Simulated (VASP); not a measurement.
A run of VASP 6.6.1 is set up as follows.

The input INCAR:

```
ALGO = Normal
EDIFF = 1E-7
EDIFFG = -0.004
ENCUT = 500
GGA_COMPAT = False
IBRION = 2
ISIF = 3
ISMEAR = 0
LASPH = True
LCHARG = False
LREAL = False
LWAVE = False
NELM = 120
NELMIN = 4
NSW = 70
PREC = Accurate
PSTRESS = 9.999999999999999e-06
SIGMA = 0.1
```

KPOINTS

```
k-points
0
Gamma
  22 22 22
```

Contents of POSCAR:

```
Na
1.0
   -1.4942420011      1.4942420011      1.4942420011
    1.4942420011     -1.4942420011      1.4942420011
    1.4942420011      1.4942420011     -1.4942420011
Na
1
Direct
    0.0000000000      0.0000000000      0.0000000000
```

Potentials or basis: VASP PAW LDA potentials, release 64 (Na_pv).

Run with:

```bash
$ cat potpaw_LDA.64/Na_pv/POTCAR > POTCAR
$ mpirun -np 1 vasp_std > vasp.out
```

Q: What does it give for the band gap on the k mesh?

A: Zero (an odd number of electrons rules out a gap without spin polarisation).

Q: Predict the relaxed cell.

A: a = 3.454 Å, b = 3.454 Å, c = 3.454 Å, α = 109.47°, β = 109.47°, γ = 109.47°.

Final structure:
```
Na
1.0
    -1.99438    1.99438    1.99438
     1.99438   -1.99438    1.99438
     1.99438    1.99438   -1.99438
Na
1
Direct
  0.00000 0.00000 0.00000
```

The LDA cell relaxation behind this took 1.9 min of wall time on one MPI rank of Intel Xeon 8481C. The host was shared with other jobs, which can slow a run.
